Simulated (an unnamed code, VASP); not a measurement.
# ScAl2Sb2As in VASP and in the unnamed code

```
Sc Al Sb As
1.0
     2.89551   -3.71068    0.00000
     2.89551    3.71068    0.00000
     0.00000    0.00000    6.03165
Sc Al Sb As
1 2 2 1
Cartesian
  0.0000 0.0000 3.0158
  2.8955 -1.0700 3.0158
  2.8955 1.0700 3.0158
  1.4478 1.8553 0.0000
  1.4478 -1.8553 0.0000
  0.0000 0.0000 0.0000
```

Alike in both runs: task relaxation of cell and atoms; functional PBE; k mesh 4 × 4 × 4; occupations gaussian, width 0.1 eV; no spin polarisation.

```csv
,VASP,unnamed code
version,VASP 6.6.1,unnamed code
potentials or method,"VASP PAW PBE potentials, release 64 (Sc_sv, Al, Sb, As)","scalar-relativistic, plane waves, PAW"
plane-wave cutoff (eV),600,420
valence electrons in the cell,32,62
```

VASP gave:

```
gap on the k mesh at the Fermi level, each at its own relaxed structure (eV)  : none
relaxed volume (Å³/atom)                                                      : 25.67
relaxed length of the cell vector where the two differ most in proportion (Å) : 5.081
```

Question: Estimate the unnamed code's values.

Answer: gap on the k mesh at the Fermi level, each at its own relaxed structure (eV): none; relaxed volume (Å³/atom): 25.69; relaxed length of the cell vector where the two differ most in proportion (Å): 5.064.

A gap of «none» marks a metal or a gap that the smearing closes. VASP's potentials hold 32 valence electrons a cell and the unnamed code's 62, so a difference there can come from the potentials and not from the codes.

Neither program's run includes spin-orbit coupling. Noted on VASP's run: the volume moved by over 15 %.

How long it took:

|  | VASP | unnamed code |
| --- | --- | --- |
| wall time | not given | 57 s |
| run on | 1 core | 1 thread |
| processor | Intel Xeon 6975P-C (Granite Rapids) | Intel Xeon Gold 6455B (Sapphire Rapids) |
| launch command | `mpirun -np 1 vasp_std > vasp.out` | `dft run input.yaml --threads 1 --pin off --max-ram 2560MiB --backend cpu --events-out ev --progress --plain --runs-dir out` |

Each run was timed once on a host shared with other jobs, which can slow it. The unnamed code's time covers its whole relaxation, of 13 steps. The unnamed code was a development build. These times show the scale of the cost.
